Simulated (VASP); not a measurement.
**BaMg3F8: single point with PBE**

BaMg3F8:

```
CELL_PARAMETERS angstrom
3.95640 -5.61969 0.00000
3.95640 5.61969 0.00000
0.00000 0.00000 3.44616
ATOMIC_POSITIONS crystal
Ba 0.00000 0.00000 0.00000
F 0.39443 0.60557 0.50000
F 0.17136 0.82864 0.50000
F 0.87394 0.59998 0.00000
F 0.59998 0.87394 0.00000
F 0.40002 0.12606 0.00000
F 0.12606 0.40002 0.00000
F 0.82864 0.17136 0.50000
F 0.60557 0.39443 0.50000
Mg 0.50000 0.00000 0.50000
Mg 0.00000 0.50000 0.50000
Mg 0.50000 0.50000 0.00000
```

```
Program                : VASP 6.6.1
Task                   : single point
Functional             : PBE
Potentials or basis    : VASP PAW PBE potentials, release 64 (Ba_sv, F, Mg)
Cutoff                 : 600 eV
k mesh                 : 4 × 4 × 6
Occupations            : fermi-dirac, width 0.02 eV
Spin                   : no spin polarisation
Dipole correction      : no
Further INCAR settings : ALGO = Normal; EDIFF = 1e-06; NBANDS = 48
```

```json
{
 "Pressure": "0.0 GPa",
 "Largest force": "0.136 eV/Å",
 "Band gap on the k mesh": "4.72 eV (least direct gap 4.73 eV)"
}
```

Forces on the atoms (eV/Å):
```
Ba   0.000  0.000  0.000
F    0.000 -0.016  0.000
F    0.000 -0.136  0.000
F   -0.082 -0.067  0.000
F   -0.082  0.067  0.000
F    0.082 -0.067  0.000
F    0.082  0.067  0.000
F    0.000  0.136  0.000
F    0.000  0.016  0.000
Mg   0.000  0.000  0.000
Mg   0.000  0.000  0.000
Mg   0.000  0.000  0.000
```

Stress tensor (GPa, compression positive):
```
 0.00  0.00  0.00
 0.00  0.22  0.00
 0.00  0.00 -0.09
```

Levels at points of the mesh, in eV from the valence-band top:
| k point | band 33 | band 34 | band 35 | band 36 | band 37 | band 38 | band 39 | band 40 |
| --- | --- | --- | --- | --- | --- | --- | --- | --- |
| (0.00, 0.00, 0.00) | -0.86 | -0.68 | -0.44 | -0.01 | 4.72 | 5.89 | 8.46 | 8.70 |
| (0.50, 0.00, 0.00) | -0.93 | -0.86 | -0.48 | -0.10 | 5.06 | 6.70 | 7.19 | 8.11 |
| (0.50, 0.50, 0.00) | -0.94 | -0.57 | -0.49 | 0.00 | 5.10 | 6.99 | 7.23 | 8.08 |
| (0.00, 0.00, 0.50) | -0.60 | -0.60 | -0.42 | -0.13 | 5.61 | 8.73 | 8.81 | 9.12 |
| (0.50, 0.00, 0.50) | -0.80 | -0.75 | -0.42 | 0.00 | 5.55 | 8.66 | 9.17 | 9.73 |
| (0.50, 0.50, 0.50) | -0.74 | -0.52 | -0.31 | -0.09 | 5.47 | 8.60 | 9.23 | 9.73 |

It took 8.3 min on 1 thread of Intel Xeon 8259CL (shared host), peak memory 0.42 GiB.

Caveat: spin-orbit coupling is left out, which moves the levels of the heavy elements. A k mesh can miss the band edges.
